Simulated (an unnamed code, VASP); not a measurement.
Two plane-wave programs on Al3O2

```xyz
5
Lattice="3.9950 0.0000 0.0000 -1.9975 3.4598 0.0000 0.0000 0.0000 6.2689" Properties=species:S:1:pos:R:3 pbc="T T T"
Al    0.0000    2.3065    0.9118
Al    0.0000    0.0000    3.1345
Al    1.9975    1.1533    5.3572
O     1.9975    1.1533    1.5789
O     0.0000    2.3065    4.6900
```

Change from the starting cell: species swapped into the Pm2O3 type (P-3m1, No. 164).

Alike in both runs: task relaxation of cell and atoms; functional PBE; k mesh 6 × 6 × 4; occupations gaussian, width 0.1 eV; no spin polarisation.

```csv
,VASP,unnamed code
version,VASP 6.6.1,unnamed code
potentials or method,"VASP PAW PBE potentials, release 64 (Al, O), cutoff 600 eV","scalar-relativistic, plane waves, PAW"
valence electrons in the cell,21,21
```

The unnamed code gave:

* gap on the k mesh at the Fermi level, each at its own relaxed structure (eV): none
* relaxed volume (Å³/atom): 13.46
* relaxed length of the cell vector where the two differ most in proportion (Å): 9.063

**Question.** Which values does VASP return?

**Answer.** gap on the k mesh at the Fermi level, each at its own relaxed structure (eV): none; relaxed volume (Å³/atom): 12.63; relaxed length of the cell vector where the two differ most in proportion (Å): 8.446.

A gap of «none» marks a metal or a gap that the smearing closes. One of these differences is far larger than is usual between the two programs; its cause wasn't traced.

Noted on VASP's run: the volume moved by over 15 %.

Time and hardware:

|  | VASP | unnamed code |
| --- | --- | --- |
| wall time | not given | 29 s |
| run on | 1 core | 1 thread |
| processor | Intel Xeon 8259CL | Intel Xeon 6975P-C (Granite Rapids) |
| launch command | `mpirun -np 1 vasp_std > vasp.out` | `dft run input.yaml --threads 1 --pin off --max-ram 2560MiB --backend cpu --events-out ev --progress --plain --runs-dir out` |

Each run was timed once on a host shared with other jobs, which can slow it. The unnamed code's time covers its whole relaxation, of 24 steps. The unnamed code was a development build.
